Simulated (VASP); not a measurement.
# Si in VASP: notebook

The runs below take Si through single point, with PBE.

All numbers are computed with VASP 6.6.1; they aren't measurements. Logs are shortened: lines on timing, memory, paths and dates and some standing lists are left out, and cuts for length are marked.

**1. The cell of the first run**

It takes space group Imma (No. 74, orthorhombic). Conventional cell: a = 3.848 Å, b = 3.887 Å, c = 5.470 Å, α = 90.00°, β = 90.00°, γ = 90.00°. Within 3.1 Å of Si (site symmetry mm2) lie 4 Si at 2.36 to 2.38 Å.

**2. Single point, PBE (xy shear strain of -1 %)**

The input, INCAR:

```
PREC = Accurate
ENCUT = 520
EDIFF = 1E-7
ISMEAR = -1
SIGMA = 0.05
LREAL = F
LASPH = T
NELM = 60
ALGO = Normal
ISIF = 2
LWAVE = F
LCHARG = T
GGA = PE
LELF = T
LVHAR = T
NBANDS = 11
```

The input, KPOINTS:

```
regular mesh
0
Gamma
  13 13 13
```

The input, POSCAR:

```
Si
1.0
   -0.0136745798      2.7349159646      2.7349159646
    2.7349159646     -0.0136745798      2.7349159646
    2.7212413847      2.7212413847      0.0000000000
Si
2
Direct
    0.0000000000      0.0000000000      0.0000000000
    0.2500000000      0.2500000000      0.2500000000
```

Potentials or basis: VASP PAW PBE potentials, release 64 (Si).

The run is started by

```bash
$ cat potpaw_PBE.64/Si/POTCAR > POTCAR
$ mpirun -np 1 vasp_std > vasp.out
```

OUTCAR:

```text
PREC = Accurate
   ENCUT = 520
   EDIFF = 1E-7
   ISMEAR = -1
   LREAL = F
   LASPH = T
   NELM = 60
   ISIF = 2
   GGA = PE

 ion  position               nearest neighbor table
   1  0.000  0.000  0.000-   2 2.36   2 2.36   2 2.38   2 2.38
   2  0.250  0.250  0.250-   1 2.36   1 2.36   1 2.38   1 2.38

  LATTYP: Found a body centered orthorhombic cell.
 ALAT       =     3.8484164727
 B/A-ratio  =     1.0100502513
 C/A-ratio  =     1.4213201632

  Lattice vectors:

 A1 = (   0.0136745798,  -2.7349159646,  -2.7349159646)
 A2 = (  -0.0136745799,   2.7349159645,  -2.7349159646)
 A3 = (   2.7349159646,  -0.0136745798,   2.7349159646)

Analysis of symmetry for initial positions (statically):
=====================================================================
 Subroutine PRICEL returns:
 Original cell was already a primitive cell.

 Routine SETGRP: Setting up the symmetry group for a
 body centered orthorhombic supercell.

 Subroutine GETGRP returns: Found  8 space group operations
 (whereof  4 operations were pure point group operations)
 out of a pool of  8 trial point group operations.

The static configuration has the point symmetry C_2v.
 The point group associated with its full space group is D_2h.

Analysis of symmetry for dynamics (positions and initial velocities):
=====================================================================
 Subroutine PRICEL returns:
 Original cell was already a primitive cell.

 Routine SETGRP: Setting up the symmetry group for a
 body centered orthorhombic supercell.

 Subroutine GETGRP returns: Found  8 space group operations
 (whereof  4 operations were pure point group operations)
 out of a pool of  8 trial point group operations.

The dynamic configuration has the point symmetry C_2v.
 The point group associated with its full space group is D_2h.

 Subroutine INISYM returns: Found  8 space group operations
 (whereof  4 operations are pure point group operations),
 and found     1 'primitive' translations

----------------------------------------------------------------------------------------

                                     Primitive cell

  volume of cell :      40.9120

  direct lattice vectors                    reciprocal lattice vectors
    -0.013674580  2.734915965  2.734915965    -0.181911417  0.181911417  0.182820974
     2.734915965 -0.013674580  2.734915965     0.181911417 -0.181911417  0.182820974
     2.721241385  2.721241385  0.000000000     0.183739672  0.183739672 -0.182820974

  length of vectors
     3.867779422  3.867779422  3.848416473     0.315605823  0.315605823  0.317716922

  position of ions in fractional coordinates (direct lattice)
     0.000000000  0.000000000  0.000000000
     0.250000000  0.250000000  0.250000000

  ion indices of the primitive-cell ions
   primitive index   ion index
                 1           1
                 2           2

----------------------------------------------------------------------------------------

 KPOINTS: regular mesh

Automatic generation of k-mesh.
 Grid dimensions read from file:
 generate k-points for:   13   13   13

 Generating k-lattice:

  Cartesian coordinates                     Fractional coordinates (reciprocal lattice)
    -0.013993186  0.013993186  0.014063152     0.076923077  0.000000000  0.000000000
     0.013993186 -0.013993186  0.014063152     0.000000000  0.076923077  0.000000000
     0.014133821  0.014133821 -0.014063152    -0.000000000 -0.000000000  0.076923077

  Length of vectors
     0.024277371  0.024277371  0.024439763

  Shift w.r.t. Gamma in fractional coordinates (k-lattice)
     0.000000000  0.000000000  0.000000000

 Subroutine IBZKPT returns following result:
 ===========================================

 Found    343 irreducible k-points:

 Following reciprocal coordinates:
            Coordinates               Weight
  0.000000  0.000000  0.000000      1.000000
  0.076923  0.000000  0.000000      4.000000
  0.153846  0.000000  0.000000      4.000000
  0.230769  0.000000  0.000000      4.000000
  0.307692  0.000000  0.000000      4.000000
  0.384615  0.000000  0.000000      4.000000
[... 16 lines left out ...]
  0.384615  0.153846  0.000000      4.000000
  0.461538  0.153846  0.000000      4.000000
 [... further k-points ...]
   k-points           NKPTS =    343   k-points in BZ     NKDIM =    343   number of bands    NBANDS=     11
   number of dos      NEDOS =    301   number of ions     NIONS =      2
   total plane-waves  NPLWV =  27000
   dimension x,y,z NGX =    30 NGY =   30 NGZ =   30
   dimension x,y,z NGXF=    60 NGYF=   60 NGZF=   60
   ions per type =               2
   NGX,Y,Z   is equivalent  to a cutoff of  12.89, 12.89, 12.96 a.u.
   NGXF,Y,Z  is equivalent  to a cutoff of  25.79, 25.79, 25.92 a.u.
 SYSTEM =  unknown system
   PREC   = accura    normal or accurate (medium, high low for compatibility)
   ISTART =      0    job   : 0-new  1-cont  2-samecut
   ICHARG =      2    charge: 1-file 2-atom 10-const
   ISPIN  =      1    spin polarized calculation?
   LNONCOLLINEAR =      F non collinear calculations
   LSORBIT =      F    spin-orbit coupling
   LASPH  =      T    aspherical Exc in radial PAW
   ENCUT  =  520.0 eV  38.22 Ry    6.18 a.u.   7.19  7.19  7.16*2*pi/ulx,y,z
   NELM   =     60;   NELMIN=  2; NELMDL= -5     # of ELM steps
   EDIFF  = 0.1E-06   stopping-criterion for ELM
   LREAL  =      F    real-space projection
   EDIFFG = 0.1E-05   stopping-criterion for IOM
   NSW    =      0    number of steps for IOM
   IBRION =     -1    ionic relax: 0-MD 1-quasi-New 2-CG
   NFREE  =      0    steps in history (QN), initial steepest desc. (CG)
   ISIF   =      2    stress and relaxation
   ISYM   =      2    0-nonsym 1-usesym 2-fastsym
   POTIM  = 0.5000    time-step for ionic-motion
   TEBEG  =    0.0;   TEEND  =   0.0 temperature during run
   PSTRESS=    0.0 pullay stress
   NELECT =       8.0000    total number of electrons
   NUPDOWN=      -1.0000    fix difference up-down
   EMIN   =  10.00;   EMAX   =-10.00  energy-range for DOS
   EFERMI =   0.00;   METHOD = LEGACY
   ISMEAR =    -1;   SIGMA  =   0.05  broadening in eV -4-tet -1-fermi 0-gaus
   EFERMI_NEDOS =   21; number of points for ismear=-14 and -15
   IALGO  =     38    algorithm
   IMIX   =      4    mixing-type and parameters
     AMIX     =   0.40;   BMIX     =  1.00
     AMIX_MAG =   1.60;   BMIX_MAG =  1.00
  volume/ion in A,a.u.               =      20.46       138.04
  Fermi-wavevector in a.u.,A,eV,Ry     =   0.950213  1.795643 12.284774  0.902905
  Thomas-Fermi vector in A             =   2.078569
   LORBIT       =      0    0 simple, 1 ext, 2 COOP (PROOUT), +10 PAW based schemes
   GGA     = PE    functional components
   LHFCALC =     F    Hartree Fock is set to
   AEXX    =    0.0000 exact exchange contribution
   IVDW    =     0    specifies the selected vdW correction
   LEPSILON=     F    determine dielectric tensor
   LRPA    =     F    only Hartree local field effects (RPA)
 non-spin polarized calculation
  energy-cutoff  :      520.00
  volume of cell :       40.91
 maximum number of plane-waves:      1116
 NGX is ok and might be reduce to    30
   NGX = 15   NGY = 15   NGZ = 15

 number of electron       8.0000001 magnetization

 Free energy of the ion-electron system (eV)
  ---------------------------------------------------
  ext. energy  EPLUGINS =         0.00000000
  ---------------------------------------------------
  free energy    TOTEN  =       -10.84859556 eV

  energy without entropy =      -10.84858424  energy(sigma->0) =      -10.84858990

 E-fermi :   5.9108     XC(G=0):  -9.3251

 val. band max:        5.6211442515   @ k =   0.0000   0.0000   0.0000
 cond. band min:       6.2438424379   @ k =   0.3846   0.3846   0.0000
 fundamental gap:      0.6226981864
 Fermi energy:         5.9108014212

 k-point     1 :       0.0000    0.0000    0.0000
  band No.  band energies     occupation
      1      -6.2008      2.00000
      2       5.5996      1.99604
      3       5.6093      1.99520
      4       5.6211      1.99392
      5       8.0923      0.00000
      6       8.1497      0.00000
      7       8.2420      0.00000
      8       8.7545      0.00000
      9      13.3193      0.00000
     10      13.3202      0.00000
     11      13.4869      0.00000

 k-point     2 :       0.0769    0.0000    0.0000
  band No.  band energies     occupation
      1      -6.1254      2.00000
      2       4.8376      2.00000
      3       5.4881      1.99957
      4       5.5030      1.99943
      5       8.1710      0.00000
      6       8.3328      0.00000
      7       8.4158      0.00000
      8       9.3143      0.00000
      9      13.0889      0.00000
     10      13.0998      0.00000
     11      13.8057      0.00000

 k-point     3 :       0.1538    0.0000    0.0000
  band No.  band energies     occupation
      1      -5.9011      2.00000
      2       3.4620      2.00000
      3       5.2249      2.00000
      4       5.2376      2.00000
      5       7.9692      0.00000
      6       8.7004      0.00000
      7       8.7974      0.00000
      8      10.6237      0.00000
      9      12.7336      0.00000
     10      12.7624      0.00000
     11      14.5120      0.00000

 k-point     4 :       0.2308    0.0000    0.0000
  band No.  band energies     occupation
      1      -5.5357      2.00000
      2       2.0466      2.00000
      3       4.9442      2.00000
      4       4.9525      2.00000
      5       7.6756      0.00000
      6       9.0170      0.00000
      7       9.1115      0.00000
      8      12.0084      0.00000
      9      12.7117      0.00000
     10      12.7600      0.00000
     11      14.6223      0.00000
[... 239 lines left out ...]
 k-point    22 :       0.3077    0.1538    0.0000
  band No.  band energies     occupation
      1      -5.1123      2.00000
      2       1.5379      2.00000
      3       3.8981      2.00000
      4       4.0586      2.00000
      5       7.6486      0.00000
      6       9.4899      0.00000
      7      10.0916      0.00000
      8      10.5069      0.00000
      9      14.0663      0.00000
     10      14.3465      0.00000
     11      15.8460      0.00000

 k-point    23 :       0.3846    0.1538    0.0000
  band No.  band energies     occupation
      1      -4.5928      2.00000
      2       0.3653      2.00000
      3       3.5115      2.00000
      4       3.9389      2.00000
      5       7.7305      0.00000
      6       9.6019      0.00000
      7      10.4232      0.00000
      8      10.4495      0.00000
      9      15.2216      0.00000
     10      15.2957      0.00000
     11      15.7392      0.00000

 k-point    24 :       0.4615    0.1538    0.0000
  band No.  band energies     occupation
      1      -4.0395      2.00000
      2      -0.6123      2.00000
      3       3.1788      2.00000
      4       3.9315      2.00000
      5       7.7299      0.00000
      6       9.5087      0.00000
      7      10.2027      0.00000
      8      11.5123      0.00000
      9      15.0514      0.00000
     10      16.3648      0.00000
     11      17.0618      0.00000

 [... further k-points ...]
[... 5 lines left out ...]
  --------------------------------------------------------------------------------------
  -------------------------------------------------------------------------------------
  Total       -0.0121999     -0.0121999     -0.0131819      0.2530742     -0.0000000     -0.0000000
  in kB       -0.4777656     -0.4777656     -0.5162213      9.9107691     -0.0000000     -0.0000000
  external PRESSURE =      -0.4905841 kB  Pullay stress =       0.0000000 kB

 VOLUME and BASIS-vectors are now :
 -----------------------------------------------------------------------------
  energy-cutoff  :      520.00
  volume of cell :       40.91
      direct lattice vectors                 reciprocal lattice vectors
    -0.013674580  2.734915965  2.734915965    -0.181911417  0.181911417  0.182820974
     2.734915965 -0.013674580  2.734915965     0.181911417 -0.181911417  0.182820974
     2.721241385  2.721241385  0.000000000     0.183739672  0.183739672 -0.182820974

 POSITION                                       TOTAL-FORCE (eV/Angst)
 -----------------------------------------------------------------------------------
      0.00000      0.00000      0.00000        -0.000000     -0.000000     -0.090138
      1.36062      1.36062      1.36746         0.000000      0.000000      0.090138
 -----------------------------------------------------------------------------------
    total drift:                               -0.000000     -0.000000     -0.000000

  FREE ENERGIE OF THE ION-ELECTRON SYSTEM (eV)
  ---------------------------------------------------
  free  energy   TOTEN  =       -10.8485955616 eV

  energy  without entropy=      -10.8485842425  energy(sigma->0) =      -10.84858990
```

Run time: 2 min. Hardware: 1 thread of AMD EPYC 9R14 (Zen 4), shared host; peak memory 0.22 GiB.

What came out:

```yaml
Free_energy: -10.8486 eV
Pressure: 0.0 GPa
Largest_force: 0.090 eV/Å
Band_gap_on_the_k_mesh: 0.62 eV (least direct gap 2.47 eV)
```

Forces on the atoms (eV/Å):
```
Si   0.000  0.000 -0.090
Si   0.000  0.000  0.090
```

Caveat: the cell differs from its parent crystal (xy shear strain of -1 %); semilocal functionals underestimate gaps, and a narrow one can read as zero. A k mesh can miss the band edges.

**3. Single point, PBE (atom 1 (Si) moved by [0.084853, 0.084853, 0.0] A)**

The input, INCAR:

```
PREC = Accurate ; ENCUT = 520
EDIFF = 1E-7 ; ISMEAR = -1
SIGMA = 0.05 ; LREAL = False
LASPH = True ; NELM = 100
ALGO = Normal ; ISIF = 2
LWAVE = False ; LCHARG = False
GGA = PE ; NBANDS = 11
```

KPOINTS is that of step 2.

The input, POSCAR:

```
Si
1.0
    0.0000000000      2.7349159646      2.7349159646
    2.7349159646      0.0000000000      2.7349159646
    2.7349159646      2.7349159646      0.0000000000
Si
2
Direct
    0.0000000000      0.0000000000      0.0310258162
    0.2500000000      0.2500000000      0.2500000000
```

Potentials or basis: VASP PAW PBE potentials, release 64 (Si).

The run is started by

```bash
$ cat potpaw_PBE.64/Si/POTCAR > POTCAR
$ mpirun -np 1 vasp_std > vasp.out
```

Run time: 3.3 min. Hardware: 1 thread of AMD EPYC 9R14 (Zen 4), shared host; peak memory 0.29 GiB.

The run converged. Its results:

- Free energy: -10.7564 eV
- Pressure: 0.4 GPa
- Largest force: 1.572 eV/Å
- Band gap on the k mesh: zero (bands 4 and 5 overlap by 0.06 eV)

Forces in eV/Å, atoms in the order of the input:
```
Si  -1.097 -1.097 -0.246
Si   1.097  1.097  0.246
```

Stress tensor (GPa, compression positive):
```
0.26 0.57 3.05
0.57 0.26 3.05
3.05 3.05 0.71
```

Levels at points of the mesh, in eV from the Fermi level:
```tsv
k point	band 1	band 2	band 3	band 4	band 5	band 6	band 7	band 8
(0.00, 0.00, 0.00)	-12.29	-1.02	-0.45	0.12	1.75	2.04	2.43	2.65
```

Caveat: the cell differs from its parent crystal (atom 1 (Si) moved by [0.084853, 0.084853, 0.0] A); semilocal functionals underestimate gaps, and a narrow one can read as zero; forces of over 1 eV/Å act on the atoms, so gaps and moduli don't describe the material at rest.

The gap in the log of VASP goes by the Fermi energy; the results here count the filled bands.